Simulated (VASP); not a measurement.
Wanted: the native input for a VASP 6.6.1 run.

```
Task                   : single point
Functional             : PBE
Dispersion             : D3(BJ)
Potentials or basis    : VASP PAW PBE potentials, release 64 (Ta_pv, N)
Cutoff                 : 520 eV
k mesh                 : 12 × 12 × 8
Occupations            : gaussian, width 0.1 eV
Spin                   : no spin polarisation
Dipole correction      : no
Further INCAR settings : ALGO = Normal; EDIFF = 1e-06; NBANDS = 50
```

The structure of Ta2N lies in POSCAR:

```
Ta2N
1.0
    5.2728726495     -0.0000000029      0.0000000000
   -2.6364363222      4.5664416668      0.0000000000
    0.0000000000      0.0000000000      4.9210273963
Ta N
6 3
Direct
    0.6665937791      0.6665937791      0.7532995955
    0.0000000000      0.3334062209      0.7532995955
    0.3334062209      0.0000000000      0.7532995955
    0.3334062209      0.3334062209      0.2467004045
    0.0000000000      0.6665937791      0.2467004045
    0.6665937791      0.0000000000      0.2467004045
    0.6666666667      0.3333333333      0.5000000000
    0.3333333333      0.6666666667      0.5000000000
    0.0000000000      0.0000000000      0.0000000000
```

These files were run (other wordings do the same):

INCAR

```
ALGO = Normal
EDIFF = 1E-6
ENCUT = 520
GGA = PE
ISIF = 2
ISMEAR = 0
IVDW = 12
LASPH = T
LCHARG = F
LREAL = F
LWAVE = F
NBANDS = 50
NELM = 100
PREC = Accurate
SIGMA = 0.1
```

KPOINTS

```
k-points
0
Gamma
  12 12 8
```

Potentials or basis: VASP PAW PBE potentials, release 64 (Ta_pv, N).

Command:

```console
$ cat potpaw_PBE.64/Ta_pv/POTCAR potpaw_PBE.64/N/POTCAR > POTCAR
$ mpirun -np 1 vasp_std > vasp.out
```

It gave:

The pressure is 0.5 GPa and the largest force is 0.025 eV/Å. The band gap on the k mesh is zero (an odd number of electrons rules out a gap without spin polarisation) and the dispersion energy per atom is -0.531 eV.

Caveat: spin-orbit coupling is left out, which moves the levels of the heavy elements.

Run time: 13 min on 1 thread of Intel(R) Xeon(R) Platinum 8488C (Sapphire Rapids) (shared host), peak memory 0.64 GiB.
